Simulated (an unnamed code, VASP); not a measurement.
# Two plane-wave programs on SiC12

File INCAR:

```
PREC = Accurate
ENCUT = 520
EDIFF = 1E-6
ISMEAR = 0
SIGMA = 0.05
LREAL = False
LASPH = True
NELM = 150
ALGO = Normal
ISIF = 2
LWAVE = False
LCHARG = True
ISPIN = 2
MAGMOM = 0 0 0 0 0 0 0 0 0 0 0 0 2
LORBIT = 11
LDIPOL = True
IDIPOL = 3
DIPOL = 0.5 0.5 0.308
GGA = PE
IVDW = 12
LVHAR = True
LVACPOTAV = True
NBANDS = 42
KPAR = 4
```

KPOINTS

```
regular mesh
0
Gamma
  6 8 1
```

File POSCAR:

```
SiC12
1.0
    4.9311586499      0.0000000000      0.0000000000
   -1.2327896625      3.3947778379      0.0000000000
    0.0000000000      0.0000000000     22.3359273566
C Si
12 1
Direct
    0.2500000000      0.0000000000      0.1790836770
    0.7500000000      0.0000000000      0.1790836770
    0.0000000000      0.0000000000      0.2109204464
    0.5000000000      0.0000000000      0.2109204464
    0.0000000000      0.0000000000      0.2746309355
    0.5000000000      0.0000000000      0.2746309355
    0.2500000000      0.0000000000      0.3057016522
    0.7500000000      0.0000000000      0.3057016522
    0.2500000000      0.0000000000      0.3723849422
    0.7500000000      0.0000000000      0.3723849422
    0.0000000000      0.0000000000      0.4000696821
    0.5000000000      0.0000000000      0.4000696821
    0.0833333333      0.1250000000      0.5119969802
```

Input for the unnamed code:

```yaml
crystal:
  lattice:
    - [4.9311586499, 0.0, 0.0]
    - [-1.2327896625, 3.3947778379, 0.0]
    - [0.0, 0.0, 22.3359273566]
  atoms:
    - { symbol: C, position: [0.25, 0.0, 0.179083677] }
    - { symbol: C, position: [0.75, 0.0, 0.179083677] }
    - { symbol: C, position: [0.0, 0.0, 0.2109204464] }
    - { symbol: C, position: [0.5, 0.0, 0.2109204464] }
    - { symbol: C, position: [0.0, 0.0, 0.2746309355] }
    - { symbol: C, position: [0.5, 0.0, 0.2746309355] }
    - { symbol: C, position: [0.25, 0.0, 0.3057016522] }
    - { symbol: C, position: [0.75, 0.0, 0.3057016522] }
    - { symbol: C, position: [0.25, 0.0, 0.3723849422] }
    - { symbol: C, position: [0.75, 0.0, 0.3723849422] }
    - { symbol: C, position: [0.0, 0.0, 0.4000696821] }
    - { symbol: C, position: [0.5, 0.0, 0.4000696821] }
    - { symbol: Si, position: [0.0833333333, 0.125, 0.5119969802], spin: 2.0 }
basis:
  ecutwfc: 420
kpoints:
  mp_grid: { grid: [6, 8, 1] }
hamiltonian:
  xc: pbe
  pseudopotentials: { kind: paw, paw: { folder: soft_1 } }
  dispersion: d3bj
scf:
  occupations: { method: gaussian, width: 0.05 }
output:
  forces: true
  eigenvalues: true
  populations: true
magnetization:
  spin_polarized: true
efield:
  axis: 3
  dipole_correction: true
  ramp_width: 0.04
```

Alike in both runs: task single point; functional PBE; dispersion D3(BJ); k mesh 6 × 8 × 1; occupations gaussian, width 0.05 eV; collinear spin.

```csv
,VASP,unnamed code
version,VASP 6.6.1,unnamed code
potentials or method,"VASP PAW PBE potentials, release 64 (C, Si)","scalar-relativistic, plane waves, PAW"
plane-wave cutoff (eV),520,420
valence electrons in the cell,52,52
```

```tsv
	VASP	unnamed code	unnamed code less VASP
gap on the k mesh at the Fermi level (eV)	none	none	-
rms of the force components (eV/Å)	1.289	1.367	+0.0781
net moment per atom (μB)	0.09	0.01	-0.079
size of the moment on the site where the two differ most (μB)	0.03	0.26	+0.227
work function, face that differs most (eV)	6.33	5.40	-0.934
```

Site moments also hang on the region over which each program counts them. Atom by atom the forces differ by 0.214 eV/Å (rms over components). A gap of «none» marks a metal or a gap that the smearing closes. One of these differences is far larger than is usual between the two programs; its cause wasn't traced. The unnamed code's warnings: seeded moment not kept.

Run times:

|  | unnamed code | VASP |
| --- | --- | --- |
| wall time | 74 s | not given |
| run on | 2 threads | 4 cores (one MPI rank each) |
| processor | Intel Xeon Platinum 8488C (Sapphire Rapids) | virtual AMD Turin |
| launch command | `dft run input.yaml --threads 2 --pin off --max-ram 6144MiB --backend cpu --events-out ev --progress --plain --runs-dir out` | `mpirun -np 4 vasp_std > vasp.out` |

Each time is that of a single run on a shared host, so it is rough. A time includes anything else that the run computed. The unnamed code was a development build. These times show the scale of the cost.
